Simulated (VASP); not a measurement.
# ZrN (Fm-3m) in VASP: single point with PBE

Aim: the single point of ZrN with PBE.

Everything below comes from runs of VASP 6.6.1. Logs are shortened: lines on timing, memory, paths and dates and some standing lists are left out, and cuts for length are marked.

## 1. The cell of the first run

The structure is cubic, space group Fm-3m (No. 225). The conventional cell has a = 4.595 Å, b = 4.595 Å, c = 4.595 Å, α = 90.00°, β = 90.00°, γ = 90.00°. N (site symmetry m-3m) has 6 Zr at 2.30 Å within 3.0 Å. Zr (site symmetry m-3m) has 6 N at 2.30 Å within 3.0 Å.

## 2. Single point, PBE

File INCAR:

```
SYSTEM = ZrN
ALGO = Normal
EDIFF = 1E-6
ENCUT = 600
GGA = PE
GGA_COMPAT = .FALSE.
ISIF = 2
ISMEAR = 0
LASPH = .TRUE.
LCHARG = .FALSE.
LREAL = .FALSE.
LWAVE = .FALSE.
NBANDS = 34
NELM = 120
PREC = Accurate
SIGMA = 0.1
```

File KPOINTS:

```
k-points
0
G
  12 12 4
  0 0 0
```

File POSCAR:

```
ZrN
1.0
    3.2489768949      0.0000000000      0.0000000000
   -1.6244884475      2.8136965273      0.0000000000
    0.0000000000      0.0000000000      7.9583355787
N Zr
3 3
Direct
    0.0000000000      0.0000000000      0.0000000000
    0.3333333333      0.6666666667      0.3333333333
    0.6666666667      0.3333333333      0.6666666667
    1.0000000000      1.0000000000      0.5000000000
    0.6666666667      0.3333333333      0.1666666667
    0.3333333333      0.6666666667      0.8333333333
```

Potentials or basis: VASP PAW PBE potentials, release 64 (N, Zr_sv).

On the command line:

```console
cat potpaw_PBE.64/N/POTCAR potpaw_PBE.64/Zr_sv/POTCAR > POTCAR
mpirun -np 1 vasp_std > vasp.out
```

OUTCAR:

```text
SYSTEM = ZrN
   EDIFF = 1E-6
   ENCUT = 600
   GGA = PE
   ISIF = 2
   ISMEAR = 0
   LASPH = .TRUE.
   LREAL = .FALSE.
   NELM = 120
   PREC = Accurate

 ion  position               nearest neighbor table
   1  0.000  0.000  0.000-   5 2.30   6 2.30   5 2.30   6 2.30   5 2.30   6 2.30
   2  0.333  0.667  0.333-   5 2.30   5 2.30   5 2.30   4 2.30   4 2.30   4 2.30
   3  0.667  0.333  0.667-   6 2.30   6 2.30   6 2.30   4 2.30   4 2.30   4 2.30
   4  0.000  0.000  0.500-   2 2.30   3 2.30   3 2.30   2 2.30   3 2.30   2 2.30   5 3.25   6 3.25
                             5 3.25   6 3.25   6 3.25   5 3.25
   5  0.667  0.333  0.167-   2 2.30   2 2.30   2 2.30   1 2.30   1 2.30   1 2.30   4 3.25   4 3.25
                             4 3.25   6 3.25   6 3.25   6 3.25
   6  0.333  0.667  0.833-   3 2.30   3 2.30   3 2.30   1 2.30   1 2.30   1 2.30   4 3.25   4 3.25
                             4 3.25   5 3.25   5 3.25   5 3.25

  LATTYP: Found a hexagonal cell.
 ALAT       =     3.2489768949
 C/A-ratio  =     2.4494897428

  Lattice vectors:

 A1 = (   3.2489768949,   0.0000000000,   0.0000000000)
 A2 = (  -1.6244884475,   2.8136965273,   0.0000000000)
 A3 = (   0.0000000000,   0.0000000000,   7.9583355787)

Analysis of symmetry for initial positions (statically):
=====================================================================
 Subroutine PRICEL returns following result:

  LATTYP: Found a face centered cubic cell.
 ALAT       =     4.5947471882

  Lattice vectors:

 A1 = (   1.6244884473,  -0.9378988423,   2.6527785260)
 A2 = (  -0.0000000002,   1.8757976850,   2.6527785260)
 A3 = (  -1.6244884471,  -0.9378988426,   2.6527785268)

   3 primitive cells build up your supercell.

 Routine SETGRP: Setting up the symmetry group for a
 hexagonal supercell.

 Subroutine GETGRP returns: Found 12 space group operations
 (whereof 12 operations were pure point group operations)
 out of a pool of 24 trial point group operations.

The static configuration has the point symmetry D_3d.

Analysis of symmetry for dynamics (positions and initial velocities):
=====================================================================
 Subroutine PRICEL returns following result:

  LATTYP: Found a face centered cubic cell.
 ALAT       =     4.5947471882

  Lattice vectors:

 A1 = (   1.6244884473,  -0.9378988423,   2.6527785260)
 A2 = (  -0.0000000002,   1.8757976850,   2.6527785260)
 A3 = (  -1.6244884471,  -0.9378988426,   2.6527785268)

   3 primitive cells build up your supercell.

 Routine SETGRP: Setting up the symmetry group for a
 hexagonal supercell.

 Subroutine GETGRP returns: Found 12 space group operations
 (whereof 12 operations were pure point group operations)
 out of a pool of 24 trial point group operations.

The dynamic configuration has the point symmetry D_3d.

 Subroutine INISYM returns: Found 12 space group operations
 (whereof 12 operations are pure point group operations),
 and found     3 'primitive' translations

----------------------------------------------------------------------------------------

                                     Primitive cell

  volume of cell :      24.2507

  direct lattice vectors                    reciprocal lattice vectors
     1.624488447 -0.937898842  2.652778526     0.307789200 -0.177702178  0.125654415
    -0.000000000  1.875797685  2.652778526     0.000000000  0.355404355  0.125654415
    -1.624488447 -0.937898843  2.652778527    -0.307789200 -0.177702178  0.125654415

  length of vectors
     3.248976895  3.248976895  3.248976895     0.376963244  0.376963244  0.376963244

  position of ions in fractional coordinates (direct lattice)
     0.000000000  0.000000000  0.000000000
     0.500000000  0.500000000  0.500000000

  ion indices of the primitive-cell ions
   primitive index   ion index
                 1           1
                 2           6

----------------------------------------------------------------------------------------

 KPOINTS: k-points

Automatic generation of k-mesh.
 Grid dimensions read from file:
 generate k-points for:   12   12    4

 Generating k-lattice:

  Cartesian coordinates                     Fractional coordinates (reciprocal lattice)
     0.025649100  0.014808515  0.000000000     0.083333333  0.000000000  0.000000000
     0.000000000  0.029617030  0.000000000     0.000000000  0.083333333  0.000000000
     0.000000000  0.000000000  0.031413604     0.000000000  0.000000000  0.250000000

  Length of vectors
     0.029617030  0.029617030  0.031413604

  Shift w.r.t. Gamma in fractional coordinates (k-lattice)
     0.000000000  0.000000000  0.000000000

 Subroutine IBZKPT returns following result:
 ===========================================

 Found     69 irreducible k-points:

 Following reciprocal coordinates:
            Coordinates               Weight
  0.000000  0.000000  0.000000      1.000000
  0.083333  0.000000  0.000000      6.000000
  0.166667 -0.000000  0.000000      6.000000
  0.250000  0.000000  0.000000      6.000000
  0.333333  0.000000  0.000000      6.000000
  0.416667  0.000000  0.000000      6.000000
[... 16 lines left out ...]
  0.166667 -0.000000  0.250000      6.000000
  0.000000  0.166667  0.250000      6.000000
 [... further k-points ...]
   k-points           NKPTS =     69   k-points in BZ     NKDIM =     69   number of bands    NBANDS=     34
   number of dos      NEDOS =    301   number of ions     NIONS =      6
   total plane-waves  NPLWV =  50176
   dimension x,y,z NGX =    28 NGY =   28 NGZ =   64
   dimension x,y,z NGXF=    56 NGYF=   56 NGZF=  128
   ions per type =               3   3
   NGX,Y,Z   is equivalent  to a cutoff of  14.33, 14.33, 13.37 a.u.
   NGXF,Y,Z  is equivalent  to a cutoff of  28.65, 28.65, 26.74 a.u.
 SYSTEM =  ZrN
   PREC   = accura    normal or accurate (medium, high low for compatibility)
   ISTART =      0    job   : 0-new  1-cont  2-samecut
   ICHARG =      2    charge: 1-file 2-atom 10-const
   ISPIN  =      1    spin polarized calculation?
   LNONCOLLINEAR =      F non collinear calculations
   LSORBIT =      F    spin-orbit coupling
   LASPH  =      T    aspherical Exc in radial PAW
   ENCUT  =  600.0 eV  44.10 Ry    6.64 a.u.   6.49  6.49 15.89*2*pi/ulx,y,z
   NELM   =    120;   NELMIN=  2; NELMDL= -5     # of ELM steps
   EDIFF  = 0.1E-05   stopping-criterion for ELM
   LREAL  =      F    real-space projection
   EDIFFG = 0.1E-04   stopping-criterion for IOM
   NSW    =      0    number of steps for IOM
   IBRION =     -1    ionic relax: 0-MD 1-quasi-New 2-CG
   NFREE  =      0    steps in history (QN), initial steepest desc. (CG)
   ISIF   =      2    stress and relaxation
   ISYM   =      2    0-nonsym 1-usesym 2-fastsym
   POTIM  = 0.5000    time-step for ionic-motion
   TEBEG  =    0.0;   TEEND  =   0.0 temperature during run
   PSTRESS=    0.0 pullay stress
   NELECT =      51.0000    total number of electrons
   NUPDOWN=      -1.0000    fix difference up-down
   EMIN   =  10.00;   EMAX   =-10.00  energy-range for DOS
   EFERMI =   0.00;   METHOD = LEGACY
   ISMEAR =     0;   SIGMA  =   0.10  broadening in eV -4-tet -1-fermi 0-gaus
   EFERMI_NEDOS =   21; number of points for ismear=-14 and -15
   IALGO  =     38    algorithm
   IMIX   =      4    mixing-type and parameters
     AMIX     =   0.40;   BMIX     =  1.00
     AMIX_MAG =   1.60;   BMIX_MAG =  1.00
  volume/ion in A,a.u.               =      12.13        81.83
  Fermi-wavevector in a.u.,A,eV,Ry     =   1.454285  2.748200 28.775570  2.114945
  Thomas-Fermi vector in A             =   2.571453
   LORBIT       =      0    0 simple, 1 ext, 2 COOP (PROOUT), +10 PAW based schemes
   GGA     = PE    functional components
   LHFCALC =     F    Hartree Fock is set to
   AEXX    =    0.0000 exact exchange contribution
   IVDW    =     0    specifies the selected vdW correction
   LEPSILON=     F    determine dielectric tensor
   LRPA    =     F    only Hartree local field effects (RPA)
 non-spin polarized calculation
 Gauss-broadening in eV      SIGMA  =   0.10
  energy-cutoff  :      600.00
  volume of cell :       72.75
 maximum number of plane-waves:      2515
 NGX is ok and might be reduce to    28

 number of electron      51.0000001 magnetization

 Free energy of the ion-electron system (eV)
  ---------------------------------------------------
  ext. energy  EPLUGINS =         0.00000000
  ---------------------------------------------------
  free energy    TOTEN  =       -61.12810839 eV

  energy without entropy =      -61.11935378  energy(sigma->0) =      -61.12373109

 E-fermi :  11.8580     XC(G=0): -12.4704

 val. band max:       11.8038390634   @ k =   0.1667   0.0833   0.0000
 cond. band min:      11.8621931116   @ k =   0.3333   0.1667   0.2500
 fundamental gap:      0.0583540483
 Fermi energy:        11.8579533573

 k-point     1 :       0.0000    0.0000    0.0000
  band No.  band energies     occupation
      1     -37.7212      2.00000
      2     -37.6186      2.00000
      3     -37.6186      2.00000
      4     -16.2220      2.00000
      5     -16.2220      2.00000
      6     -15.4179      2.00000
[... 26 lines left out ...]
     33      13.8325      0.00000
     34      13.9830      0.00000

 k-point     2 :       0.0833    0.0000    0.0000
  band No.  band energies     occupation
      1     -37.7131      2.00000
      2     -37.6137      2.00000
      3     -37.6135      2.00000
      4     -16.2077      2.00000
      5     -16.2072      2.00000
      6     -15.4894      2.00000
[... 26 lines left out ...]
     33      14.2439      0.00000
     34      14.3705      0.00000

 k-point     3 :       0.1667   -0.0000    0.0000
  band No.  band energies     occupation
      1     -37.6906      2.00000
      2     -37.6009      2.00000
      3     -37.5994      2.00000
      4     -16.1742      2.00000
      5     -16.1723      2.00000
      6     -15.6286      2.00000
[... 26 lines left out ...]
     33      14.9703      0.00000
     34      15.0026      0.00000
[... 704 lines left out ...]
 k-point    23 :       0.1667   -0.0000    0.2500
  band No.  band energies     occupation
      1     -37.6822      2.00000
      2     -37.6313      2.00000
      3     -37.5774      2.00000
      4     -16.3198      2.00000
      5     -15.9895      2.00000
      6     -15.6030      2.00000
[... 26 lines left out ...]
     33      14.7104      0.00000
     34      15.0820      0.00000

 k-point    24 :       0.0000    0.1667    0.2500
  band No.  band energies     occupation
      1     -37.6830      2.00000
      2     -37.6297      2.00000
      3     -37.5782      2.00000
      4     -16.3130      2.00000
      5     -15.9633      2.00000
      6     -15.6893      2.00000
[... 26 lines left out ...]
     33      14.5805      0.00000
     34      14.9938      0.00000

 [... further k-points ...]
[... 5 lines left out ...]
  --------------------------------------------------------------------------------------
  -------------------------------------------------------------------------------------
  Total        0.0888754      0.0888754     -0.0441280     -0.0000000      0.0000000     -0.0000000
  in kB        1.9572480      1.9572480     -0.9718049     -0.0000000      0.0000000     -0.0000000
  external PRESSURE =       0.9808970 kB  Pullay stress =       0.0000000 kB

 VOLUME and BASIS-vectors are now :
 -----------------------------------------------------------------------------
  energy-cutoff  :      600.00
  volume of cell :       72.75
      direct lattice vectors                 reciprocal lattice vectors
     3.248976895  0.000000000  0.000000000     0.307789200  0.177702178  0.000000000
    -1.624488448  2.813696527  0.000000000     0.000000000  0.355404355  0.000000000
     0.000000000  0.000000000  7.958335579     0.000000000  0.000000000  0.125654415

 POSITION                                       TOTAL-FORCE (eV/Angst)
 -----------------------------------------------------------------------------------
      0.00000      0.00000      0.00000         0.000000     -0.000000      0.000000
     -0.00000      1.87580      2.65278        -0.000000     -0.000000      0.000000
      1.62449      0.93790      5.30556         0.000000     -0.000000     -0.000000
      0.00000      0.00000      3.97917        -0.000000     -0.000000      0.000000
      1.62449      0.93790      1.32639        -0.000000      0.000000      0.000000
     -0.00000      1.87580      6.63195         0.000000     -0.000000      0.000000
 -----------------------------------------------------------------------------------
    total drift:                               -0.000000      0.000000      0.000000

  FREE ENERGIE OF THE ION-ELECTRON SYSTEM (eV)
  ---------------------------------------------------
  free  energy   TOTEN  =       -61.1281083904 eV

  energy  without entropy=      -61.1193537841  energy(sigma->0) =      -61.12373109
```

Run time: 3.9 min. Hardware: 1 thread of Oxide Virtual Turin-like, shared host; peak memory 0.28 GiB.

Results:

```yaml
Free_energy: -61.1281 eV
Pressure: 0.1 GPa
Band_gap_on_the_k_mesh: zero (an odd number of electrons rules out a gap without spin polarisation)
```

Levels at points of the mesh, in eV from the Fermi level:
| k point | band 24 | band 25 | band 26 | band 27 | band 28 | band 29 |
| --- | --- | --- | --- | --- | --- | --- |
| (0.00, 0.00, 0.00) | -2.62 | -0.37 | -0.37 | -0.37 | 1.39 | 1.39 |
| (0.50, 0.00, 0.00) | -3.13 | -3.13 | 0.83 | 0.83 | 3.23 | 3.23 |
| (0.00, 0.00, 0.50) | -3.79 | 0.17 | 0.17 | 0.35 | 0.35 | 0.35 |
| (0.50, 0.00, 0.50) | -3.91 | -1.65 | -1.65 | 3.02 | 3.08 | 3.08 |

Caveat: an odd number of electrons without spin polarisation forces a metal; a magnetic or distorted state may lie lower.

The gap in the log of VASP goes by the Fermi energy; the results here count the filled bands.